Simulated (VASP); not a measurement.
# MoS2 (P1) in VASP: electric field gradients with PBEsol

Aim: the electric field gradients of MoS2 with PBEsol.

All numbers are computed with VASP 6.6.1; they aren't measurements. Logs are shortened: lines on timing, memory, paths and dates and some standing lists are left out, and cuts for length are marked.

### 1 The cell of the first run

The typed cell holds 3 atoms: a = 6.313 Å, b = 6.417 Å, c = 6.443 Å, α = 28.85°, β = 28.32°, γ = 28.77°.

### 2 Electric field gradients, PBEsol (equal xy, yz and zx shear strains of -3 %)

Contents of INCAR:

```
SYSTEM = MoS2
ALGO = Normal
EDIFF = 1E-8
ENCUT = 520
GGA = PS
ISIF = 2
ISMEAR = -1
KPAR = 4
LASPH = .True.
LCHARG = .False.
LEFG = .True.
LREAL = .False.
LWAVE = .False.
NBANDS = 20
NELM = 60
PREC = Accurate
SIGMA = 0.05
```

Contents of KPOINTS:

```
k-points
0
Gamma
  13 13 13
  0 0 0
```

Contents of POSCAR:

```
MoS2
1.0
    1.4759542120      0.7975072014      6.0859112998
   -1.6870465016      0.8449522120      6.1333563105
   -0.0644575603     -1.9180092634      6.1507223897
Mo S
1 2
Direct
    0.0000000000      0.0000000000      0.0000000000
    0.7484000000      0.7484000000      0.7484000000
    0.5849000000      0.5849000000      0.5849000000
```

Potentials or basis: VASP PAW PBE potentials, release 64 (Mo_sv, S).

The run is started by

```
> cat potpaw_PBE.64/Mo_sv/POTCAR potpaw_PBE.64/S/POTCAR > POTCAR
> mpirun -np 4 vasp_std > vasp.out
```

OUTCAR:

```text
SYSTEM = MoS2
   EDIFF = 1E-8
   ENCUT = 520
   GGA = PS
   ISIF = 2
   ISMEAR = -1
   LASPH = .True.
   LREAL = .False.
   NELM = 60
   PREC = Accurate

 ion  position               nearest neighbor table
   1  0.000  0.000  0.000-   2 2.30   3 2.33   3 2.37   3 2.39   2 2.40   2 2.40
   2  0.748  0.748  0.748-   1 2.30   1 2.40   1 2.40
   3  0.585  0.585  0.585-   1 2.33   1 2.37   1 2.39

  LATTYP: Found a triclinic cell.
 ALAT       =     3.1637123087
 B/A-ratio  =     1.0128051678
 C/A-ratio  =     1.9954107107
 COS(alpha) =     0.0146862889
 COS(beta)  =     0.2173950167
 COS(gamma) =     0.5191268021

  Lattice vectors:

 A1 = (  -3.1630007136,   0.0474450106,   0.0474450107)
 A2 = (  -1.6225889413,   2.7629614754,  -0.0173660792)
 A3 = (  -1.4759542120,  -0.7975072014,  -6.0859112998)

Analysis of symmetry for initial positions (statically):
=====================================================================
 Subroutine PRICEL returns:
 Original cell was already a primitive cell.

 Routine SETGRP: Setting up the symmetry group for a
 triclinic supercell.

 Subroutine GETGRP returns: Found  1 space group operations
 (whereof  1 operations were pure point group operations)
 out of a pool of  2 trial point group operations.

The static configuration has the point symmetry C_1 .

Analysis of symmetry for dynamics (positions and initial velocities):
=====================================================================
 Subroutine PRICEL returns:
 Original cell was already a primitive cell.

 Routine SETGRP: Setting up the symmetry group for a
 triclinic supercell.

 Subroutine GETGRP returns: Found  1 space group operations
 (whereof  1 operations were pure point group operations)
 out of a pool of  2 trial point group operations.

The dynamic configuration has the point symmetry C_1 .

 Subroutine INISYM returns: Found  1 space group operations
 (whereof  1 operations are pure point group operations),
 and found     1 'primitive' translations

----------------------------------------------------------------------------------------

                                     Primitive cell

  volume of cell :      53.0177

  direct lattice vectors                    reciprocal lattice vectors
     1.475954212  0.797507201  6.085911300     0.319910295  0.188261992  0.062059195
    -1.687046502  0.844952212  6.133356310    -0.312689664  0.178628490  0.052425693
    -0.064457560 -1.918009263  6.150722390    -0.004732542 -0.364402394  0.048899587

  length of vectors
     6.312905426  6.417018760  6.443159181     0.376346274  0.363911276  0.367699159

  position of ions in fractional coordinates (direct lattice)
     0.000000000  0.000000000  0.000000000
     0.748400000  0.748400000  0.748400000
     0.584900000  0.584900000  0.584900000

  ion indices of the primitive-cell ions
   primitive index   ion index
                 1           1
                 2           2
                 3           3

----------------------------------------------------------------------------------------

 KPOINTS: k-points

Automatic generation of k-mesh.
 Grid dimensions read from file:
 generate k-points for:   13   13   13

 Generating k-lattice:

  Cartesian coordinates                     Fractional coordinates (reciprocal lattice)
     0.024608484  0.014481692  0.004773784     0.076923077  0.000000000 -0.000000000
    -0.024053051  0.013740653  0.004032746     0.000000000  0.076923077  0.000000000
    -0.000364042 -0.028030953  0.003761507    -0.000000000  0.000000000  0.076923077

  Length of vectors
     0.028949713  0.027993175  0.028284551

  Shift w.r.t. Gamma in fractional coordinates (k-lattice)
     0.000000000  0.000000000  0.000000000

 Subroutine IBZKPT returns following result:
 ===========================================

 Found   1099 irreducible k-points:

 Following reciprocal coordinates:
            Coordinates               Weight
  0.000000  0.000000  0.000000      1.000000
  0.076923  0.000000  0.000000      2.000000
  0.153846  0.000000 -0.000000      2.000000
  0.230769  0.000000  0.000000      2.000000
  0.307692  0.000000 -0.000000      2.000000
  0.384615  0.000000  0.000000      2.000000
[... 16 lines left out ...]
  0.153846  0.153846  0.000000      2.000000
  0.230769  0.153846  0.000000      2.000000
 [... further k-points ...]
   k-points           NKPTS =   1099   k-points in BZ     NKDIM =   1099   number of bands    NBANDS=     20
   number of dos      NEDOS =    301   number of ions     NIONS =      3
   total plane-waves  NPLWV = 110592
   dimension x,y,z NGX =    48 NGY =   48 NGZ =   48
   dimension x,y,z NGXF=    96 NGYF=   96 NGZF=   96
   ions per type =               1   2
   NGX,Y,Z   is equivalent  to a cutoff of  12.64, 12.44, 12.38 a.u.
   NGXF,Y,Z  is equivalent  to a cutoff of  25.28, 24.87, 24.77 a.u.
 SYSTEM =  MoS2
   PREC   = accura    normal or accurate (medium, high low for compatibility)
   ISTART =      0    job   : 0-new  1-cont  2-samecut
   ICHARG =      2    charge: 1-file 2-atom 10-const
   ISPIN  =      1    spin polarized calculation?
   LNONCOLLINEAR =      F non collinear calculations
   LSORBIT =      F    spin-orbit coupling
   LASPH  =      T    aspherical Exc in radial PAW
   ENCUT  =  520.0 eV  38.22 Ry    6.18 a.u.  11.74 11.93 11.98*2*pi/ulx,y,z
   NELM   =     60;   NELMIN=  2; NELMDL= -5     # of ELM steps
   EDIFF  = 0.1E-07   stopping-criterion for ELM
   LREAL  =      F    real-space projection
   EDIFFG = 0.1E-06   stopping-criterion for IOM
   NSW    =      0    number of steps for IOM
   IBRION =     -1    ionic relax: 0-MD 1-quasi-New 2-CG
   NFREE  =      0    steps in history (QN), initial steepest desc. (CG)
   ISIF   =      2    stress and relaxation
   ISYM   =      2    0-nonsym 1-usesym 2-fastsym
   POTIM  = 0.5000    time-step for ionic-motion
   TEBEG  =    0.0;   TEEND  =   0.0 temperature during run
   PSTRESS=    0.0 pullay stress
   NELECT =      26.0000    total number of electrons
   NUPDOWN=      -1.0000    fix difference up-down
   EMIN   =  10.00;   EMAX   =-10.00  energy-range for DOS
   EFERMI =   0.00;   METHOD = LEGACY
   ISMEAR =    -1;   SIGMA  =   0.05  broadening in eV -4-tet -1-fermi 0-gaus
   EFERMI_NEDOS =   21; number of points for ismear=-14 and -15
   IALGO  =     38    algorithm
   IMIX   =      4    mixing-type and parameters
     AMIX     =   0.40;   BMIX     =  1.00
     AMIX_MAG =   1.60;   BMIX_MAG =  1.00
  volume/ion in A,a.u.               =      17.67       119.26
  Fermi-wavevector in a.u.,A,eV,Ry     =   1.290998  2.439633 22.676517  1.666677
  Thomas-Fermi vector in A             =   2.422795
   LORBIT       =      0    0 simple, 1 ext, 2 COOP (PROOUT), +10 PAW based schemes
   GGA     = PS    functional components
   LHFCALC =     F    Hartree Fock is set to
   AEXX    =    0.0000 exact exchange contribution
   IVDW    =     0    specifies the selected vdW correction
   LEPSILON=     F    determine dielectric tensor
   LRPA    =     F    only Hartree local field effects (RPA)
 non-spin polarized calculation
  energy-cutoff  :      520.00
  volume of cell :       53.02
 maximum number of plane-waves:      1450
   NGX = 23   NGY = 23   NGZ = 23

 number of electron      26.0000001 magnetization

 Free energy of the ion-electron system (eV)
  ---------------------------------------------------
  ext. energy  EPLUGINS =         0.00000000
  ---------------------------------------------------
  free energy    TOTEN  =       -23.33487843 eV

  energy without entropy =      -23.33487039  energy(sigma->0) =      -23.33487441

 E-fermi :   8.0385     XC(G=0): -10.9774

 val. band max:        7.7503967139   @ k =   0.4615   0.4615   0.4615
 cond. band min:       8.4516496352   @ k =  -0.0000  -0.3077   0.3077
 fundamental gap:      0.7012529213
 Fermi energy:         8.0384921001

 k-point     1 :       0.0000    0.0000    0.0000
  band No.  band energies     occupation
      1     -53.8474      2.00000
      2     -28.0666      2.00000
      3     -27.8602      2.00000
      4     -27.8162      2.00000
      5      -7.6185      2.00000
      6      -5.7529      2.00000
[... 12 lines left out ...]
     19      15.7134      0.00000
     20      15.8830      0.00000
[... 507 lines left out ...]
 k-point    24 :       0.2308    0.1538    0.0000
  band No.  band energies     occupation
      1     -53.8313      2.00000
      2     -28.0368      2.00000
      3     -27.9842      2.00000
      4     -27.8852      2.00000
      5      -6.9585      2.00000
      6      -5.6313      2.00000
[... 12 lines left out ...]
     19      16.1933      0.00000
     20      16.4518      0.00000

 [... further k-points ...]
[... 5 lines left out ...]
  --------------------------------------------------------------------------------------
  -------------------------------------------------------------------------------------
  Total        0.7313055      0.7148999      3.2294179      0.9350302      1.5615752      1.5878159
  in kB       22.0998206     21.6040479     97.5919801     28.2563140     47.1903052     47.9832904
  external PRESSURE =      47.0986162 kB  Pullay stress =       0.0000000 kB

 VOLUME and BASIS-vectors are now :
 -----------------------------------------------------------------------------
  energy-cutoff  :      520.00
  volume of cell :       53.02
      direct lattice vectors                 reciprocal lattice vectors
     1.475954212  0.797507201  6.085911300     0.319910295  0.188261992  0.062059195
    -1.687046502  0.844952212  6.133356310    -0.312689664  0.178628490  0.052425693
    -0.064457560 -1.918009263  6.150722390    -0.004732542 -0.364402394  0.048899587

 POSITION                                       TOTAL-FORCE (eV/Angst)
 -----------------------------------------------------------------------------------
      0.00000      0.00000      0.00000        -0.345041     -0.016219     -0.081013
     -0.20622     -0.20622     13.74810         0.672543      0.513028      1.106695
     -0.16117     -0.16117     10.74461        -0.327502     -0.496809     -1.025682
 -----------------------------------------------------------------------------------
    total drift:                               -0.000022     -0.000005      0.000011

  FREE ENERGIE OF THE ION-ELECTRON SYSTEM (eV)
  ---------------------------------------------------
  free  energy   TOTEN  =       -23.3348784334 eV

  energy  without entropy=      -23.3348703894  energy(sigma->0) =      -23.33487441

 Electric field gradients (V/A^2)
---------------------------------------------------------------------
 ion       V_xx      V_yy      V_zz      V_xy      V_xz      V_yz
---------------------------------------------------------------------
   1      46.970    45.850   -92.820   -15.712   -26.941   -26.774
   2      28.089    35.086   -63.176    -4.027    -9.568    -7.123
   3      34.043    27.386   -61.429     2.804    -4.386    -7.048
---------------------------------------------------------------------

 Electric field gradients after diagonalization (V/A^2)
 (convention: |V_zz| > |V_xx| > |V_yy|)
----------------------------------------------------------------------
 ion       V_xx      V_yy      V_zz     asymmetry (V_yy - V_xx)/ V_zz
----------------------------------------------------------------------
   1      62.138    41.427  -103.565       0.200
   2      36.994    27.738   -64.732       0.143
   3      35.521    26.644   -62.165       0.143
----------------------------------------------------------------------

           NMR quadrupolar parameters

 Cq : quadrupolar parameter    Cq=e*Q*V_zz/h
 eta: asymmetry parameters     (V_yy - V_xx)/ V_zz
 Q  : nuclear electric quadrupole moment in mb (millibarn)
----------------------------------------------------------------------
 ion       Cq(MHz)       eta       Q (mb)
----------------------------------------------------------------------
   1      -0.250       0.200       1.000
   2      -0.157       0.143       1.000
   3      -0.150       0.143       1.000
----------------------------------------------------------------------
```

It took 22 min on 4 MPI ranks of AMD EPYC 7R43 (Zen 3), shared host; peak memory 1.1 GiB.

Results:

```yaml
Free_energy: -23.3349 eV
Pressure: 4.7 GPa
Largest_force: 1.393 eV/Å
Band_gap_on_the_k_mesh: 0.70 eV (least direct gap 1.72 eV)
Largest_electric_field_gradient_by_atom: Mo -103.6; S -64.7, -62.2 V/Å²
```

Forces in eV/Å, atoms in the order of the input:
```
Mo  -0.345 -0.016 -0.081
S    0.673  0.513  1.107
S   -0.328 -0.497 -1.026
```

Electric field gradients, principal values (V/Å²):
```csv
atom,least,middle,greatest (by size)
1 Mo,41.427,62.138,-103.565
2 S,27.738,36.994,-64.732
3 S,26.644,35.521,-62.165
```

Caveat: the cell differs from its parent crystal (equal xy, yz and zx shear strains of -3 %); the stress differs along the axes, from 2 to 10 GPa; without QUAD_EFG the Cq values of the log hold for a quadrupole moment of 1 mb, not for the nuclei; the PAW data sets were made with another functional, which shifts forces and pressure a little. A k mesh can miss the band edges.
